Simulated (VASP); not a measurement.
# CdS (Fm-3m) in VASP: a series of runs, part 2 of 2

VASP 6.6.1.

## Step 3: Vibrations by perturbation theory, PBE

INCAR reads:

```
SYSTEM = CdS
PREC     = Accurate       ! precision mode
ENCUT    = 520            ! plane-wave cutoff, eV
EDIFF    = 1E-8           ! SCF threshold, eV
ISMEAR   = -1             ! smearing method
SIGMA    = 0.05           ! smearing width, eV
LREAL    = .FALSE.        ! projectors in reciprocal space
LASPH    = .TRUE.         ! aspherical terms in the spheres
NELM     = 60             ! most SCF steps
ALGO     = Normal         ! electronic algorithm
ISIF     = 2              ! what is computed and relaxed
LWAVE    = .FALSE.        ! write WAVECAR
LCHARG   = .TRUE.         ! write CHGCAR
GGA      = PE             ! functional
IBRION   = 8              ! ionic algorithm
NSW      = 1              ! ionic steps
```

KPOINTS reads:

```
Automatic mesh
0
G
  6 6 6
  0 0 0
```

POSCAR reads:

```
CdS
1.0
    0.0000000000      2.7532440000      2.7532440000
    2.7532440000      0.0000000000      2.7532440000
    2.7532440000      2.7532440000      0.0000000000
Cd S
1 1
Direct
    0.0000000000      0.0000000000      0.0000000000
    0.5000000000      0.5000000000      0.5000000000
```

Potentials or basis: VASP PAW PBE potentials, release 64 (Cd, S).

The run is started by

```
$ cat potpaw_PBE.64/Cd/POTCAR potpaw_PBE.64/S/POTCAR > POTCAR
$ mpirun -np 1 vasp_std > vasp.out
```

OUTCAR:

```text
SYSTEM = CdS
   PREC = Accurate
   ENCUT = 520
   EDIFF = 1E-8
   ISMEAR = -1
   LREAL = .FALSE.
   LASPH = .TRUE.
   NELM = 60
   ISIF = 2
   GGA = PE
   IBRION = 8
   NSW = 1

 ion  position               nearest neighbor table
   1  0.000  0.000  0.000-   2 2.75   2 2.75   2 2.75   2 2.75   2 2.75   2 2.75
   2  0.500  0.500  0.500-   1 2.75   1 2.75   1 2.75   1 2.75   1 2.75   1 2.75

  LATTYP: Found a face centered cubic cell.
 ALAT       =     5.5064880000

  Lattice vectors:

 A1 = (   0.0000000000,   2.7532440000,   2.7532440000)
 A2 = (   2.7532440000,   0.0000000000,   2.7532440000)
 A3 = (   2.7532440000,   2.7532440000,   0.0000000000)

Analysis of symmetry for initial positions (statically):
=====================================================================
 Subroutine PRICEL returns:
 Original cell was already a primitive cell.

 Routine SETGRP: Setting up the symmetry group for a
 face centered cubic supercell.

 Subroutine GETGRP returns: Found 48 space group operations
[... 9 lines left out ...]

 Routine SETGRP: Setting up the symmetry group for a
 face centered cubic supercell.

 Subroutine GETGRP returns: Found 48 space group operations
[... 11 lines left out ...]
                                     Primitive cell

  volume of cell :      41.7411

  direct lattice vectors                    reciprocal lattice vectors
     0.000000000  2.753244000  2.753244000    -0.181603955  0.181603955  0.181603955
     2.753244000  0.000000000  2.753244000     0.181603955 -0.181603955  0.181603955
     2.753244000  2.753244000  0.000000000     0.181603955  0.181603955 -0.181603955

  length of vectors
     3.893675005  3.893675005  3.893675005     0.314547277  0.314547277  0.314547277

  position of ions in fractional coordinates (direct lattice)
     0.000000000  0.000000000  0.000000000
     0.500000000  0.500000000  0.500000000

  ion indices of the primitive-cell ions
   primitive index   ion index
                 1           1
                 2           2

----------------------------------------------------------------------------------------

 KPOINTS: Automatic mesh

Automatic generation of k-mesh.
 Grid dimensions read from file:
 generate k-points for:    6    6    6

 Generating k-lattice:

  Cartesian coordinates                     Fractional coordinates (reciprocal lattice)
    -0.030267326  0.030267326  0.030267326     0.166666667  0.000000000  0.000000000
     0.030267326 -0.030267326  0.030267326     0.000000000  0.166666667  0.000000000
     0.030267326  0.030267326 -0.030267326     0.000000000  0.000000000  0.166666667

  Length of vectors
     0.052424546  0.052424546  0.052424546

  Shift w.r.t. Gamma in fractional coordinates (k-lattice)
     0.000000000  0.000000000  0.000000000

[... 103 lines left out ...]
      4      -4.8592      2.00000
      5      -4.8587      2.00000
      6      -4.8587      2.00000
      7       2.0183      2.00000
      8       2.0183      2.00000
      9       2.0183      2.00000
     10       3.5477      0.00000
     11      11.9460      0.00000
     12      11.9460      0.00000
     13      11.9460      0.00000
[... 228 lines left out ...]
      2      -4.9393      2.00000
      3      -4.9202      2.00000
      4      -4.7453      2.00000
      5      -4.6026      2.00000
      6      -4.0996      2.00000
      7      -0.8830      2.00000
      8       0.0490      2.00000
      9       0.1250      2.00000
     10       5.0838      0.00000
     11       9.5462      0.00000
     12      10.6069      0.00000
     13      11.3139      0.00000

------------------------ aborting loop because EDIFF is reached ----------------------------------------

  FORCE on cell =-STRESS in cart. coord.  units (eV):
  Direction    XX          YY          ZZ          XY          YZ          ZX
  --------------------------------------------------------------------------------------
  -------------------------------------------------------------------------------------
  Total       -0.0110504     -0.0110504     -0.0110504      0.0000000     -0.0000000      0.0000000
  in kB       -0.4241536     -0.4241536     -0.4241536      0.0000000     -0.0000000      0.0000000
  external PRESSURE =      -0.4241536 kB  Pullay stress =       0.0000000 kB

 VOLUME and BASIS-vectors are now :
 -----------------------------------------------------------------------------
  energy-cutoff  :      520.00
  volume of cell :       41.74
      direct lattice vectors                 reciprocal lattice vectors
     0.000000000  2.753244000  2.753244000    -0.181603955  0.181603955  0.181603955
     2.753244000  0.000000000  2.753244000     0.181603955 -0.181603955  0.181603955
     2.753244000  2.753244000  0.000000000     0.181603955  0.181603955 -0.181603955

 POSITION                                       TOTAL-FORCE (eV/Angst)
 -----------------------------------------------------------------------------------
      0.00000      0.00000      0.00000         0.000000     -0.000000     -0.000000
      2.75324      2.75324      2.75324         0.000000      0.000000      0.000000
 -----------------------------------------------------------------------------------
    total drift:                               -0.000000      0.000000      0.000000

  FREE ENERGIE OF THE ION-ELECTRON SYSTEM (eV)
  ---------------------------------------------------
  free  energy   TOTEN  =        -5.8709368360 eV

  energy  without entropy=       -5.8691385439  energy(sigma->0) =       -5.87003769

[... ionic steps 2 to 3 ...]

--------------------------------------- Ionic step        4  -------------------------------------------

------------------------ aborting loop because EDIFF is reached ----------------------------------------

[... ionic steps 5 to 6 ...]

--------------------------------------- Ionic step        7  -------------------------------------------

 Free energy of the ion-electron system (eV)
  ---------------------------------------------------
  ---------------------------------------------------
  free energy    TOTEN  =        -0.10584303 eV

  energy without entropy =       -0.10584302

------------------------ aborting loop because EDIFF is reached ----------------------------------------

 INTERNAL STRAIN TENSOR  FOR ION    2  DIRECTION 1   (eV/Angst):
 -----------------------------------------------------------------------------
    -0.04105 -0.00000  0.00000
     0.00000  0.03133  0.00000
     0.00000  0.00000  0.03133

 INTERNAL STRAIN TENSOR FOR ION    2 for displacements in x,y,z  (eV/Angst):
          X           Y           Z          XY          YZ          ZX
  --------------------------------------------------------------------------------
  x     0.00000     0.00000     0.00000     0.00000     0.00000     0.00000
  y     0.00000     0.00000     0.00000     0.00000     0.00000     0.00000
  z     0.00000     0.00000     0.00000     0.00000     0.00000     0.00000

 SECOND DERIVATIVES (NOT SYMMETRIZED)
 ------------------------------------
               1X          1Y          1Z          2X          2Y          2Z
  1X    -1.317646    0.000000    0.000000    1.317646    0.000000    0.000000
  1Y     0.000000   -1.317646    0.000000    0.000000    1.317646    0.000000
  1Z     0.000000    0.000000   -1.317646    0.000000    0.000000    1.317646
  2X     1.293775    0.000000    0.000000   -1.293775    0.000000    0.000000
  2Y     0.000000    1.293775    0.000000    0.000000   -1.293775    0.000000
  2Z     0.000000    0.000000    1.293775    0.000000    0.000000   -1.293775

 Eigenvectors and eigenvalues of the dynamical matrix
 ----------------------------------------------------

   1 f  =    3.567329 THz    22.414192 2PiTHz  118.993301 cm-1    14.753282 meV
             X         Y         Z           dx          dy          dz
      0.000000  0.000000  0.000000    -0.474475    0.000000    0.000000
      2.753244  2.753244  2.753244     0.880269    0.000000    0.000000
[... 21 lines left out ...]
   6 f/i=    0.013620 THz     0.085576 2PiTHz    0.454309 cm-1     0.056327 meV
             X         Y         Z           dx          dy          dz
      0.000000  0.000000  0.000000    -0.880269    0.000000    0.000000
      2.753244  2.753244  2.753244    -0.474475    0.000000    0.000000

--------------------------------------------------------------------------------------------------------

 ELASTIC MODULI CONTR FROM IONIC RELAXATION (kBar)
 Direction    XX          YY          ZZ          XY          YZ          ZX
 --------------------------------------------------------------------------------
 XX           0.0000      0.0000      0.0000      0.0000      0.0000      0.0000
 YY           0.0000      0.0000      0.0000      0.0000      0.0000      0.0000
 ZZ           0.0000      0.0000      0.0000      0.0000      0.0000      0.0000
 XY           0.0000      0.0000      0.0000      0.0000      0.0000      0.0000
 YZ           0.0000      0.0000      0.0000      0.0000      0.0000      0.0000
 ZX           0.0000      0.0000      0.0000      0.0000      0.0000      0.0000
 --------------------------------------------------------------------------------
```

Run time: 38 s. Hardware: 1 thread of Intel Xeon 6975P-C (Granite Rapids), shared host; peak memory 0.2 GiB.

Results:

```
Highest phonon frequency at Γ, LO-TO splitting left out : 119 cm⁻¹
```

Phonon frequencies in cm⁻¹ (negative: imaginary):
| q point | frequencies |
| --- | --- |
| (0.000, 0.000, 0.000) | 0 0 0 119 119 119 |

## Step 4: Elastic constants, LDA

INCAR reads:

```
SYSTEM = CdS
ALGO = Normal
EDIFF = 1E-8
ENCUT = 600
IBRION = 6
ISIF = 3
ISMEAR = -1
LASPH = .True.
LCHARG = .False.
LREAL = .False.
LWAVE = .False.
NELM = 60
NFREE = 2
NSW = 1
POTIM = 0.015
PREC = Accurate
SIGMA = 0.05
```

KPOINTS reads:

```
k-points
0
Gamma
  6 6 6
  0 0 0
```

POSCAR is that of step 3.

Potentials or basis: VASP PAW LDA potentials, release 64 (Cd, S).

The run is started by

```
$ cat potpaw_LDA.64/Cd/POTCAR potpaw_LDA.64/S/POTCAR > POTCAR
$ mpirun -np 1 vasp_std > vasp.out
```

It took 94 s on 1 thread of Intel Xeon 6975P-C (Granite Rapids), shared host; peak memory 0.21 GiB.

It converged, with:

| Property | Result |
| --- | --- |
| Elastic constants C11, C12, C44 | 91, 45, 32 GPa |
| Voigt bulk modulus | 60 GPa |
| Highest phonon frequency at Γ, LO-TO splitting left out | 100 cm⁻¹ |

Phonon frequencies in cm⁻¹ (negative: imaginary):
| q point | frequencies |
| --- | --- |
| (0.000, 0.000, 0.000) | 0 0 0 100 100 100 |

Elastic tensor in Voigt notation (GPa, in the Cartesian axes of the cell as first typed):
```
91 45 45  0  0  0
45 91 45  0  0  0
45 45 91  0  0  0
 0  0  0 32  0  0
 0  0  0  0 32  0
 0  0  0  0  0 32
```

Clamped-ion elastic tensor (GPa):
```
91 45 45  0  0  0
45 91 45  0  0  0
45 45 91  0  0  0
 0  0  0 32  0  0
 0  0  0  0 32  0
 0  0  0  0  0 32
```

On the elastic constants: the cell is under a tension of 6.4 GPa (a pressure of −6.4 GPa), the mean of the first three numbers on OUTCAR's first "in kB" line. That line isn't among those quoted here. With IBRION = 6, VASP's tables follow a convention in which the nine constants of the upper-left block (C11, C12, …, C33) lack the cell's pressure, while stability, moduli and sound speeds follow from the slopes of stress against strain, which include it. So 6.4 GPa was taken from those nine, and the others, such as C44, are unchanged. That makes C11 91 GPa in place of 98, and the Voigt bulk modulus 60 GPa in place of 67.

Caveat: the cell is under stress, which shifts elastic constants.
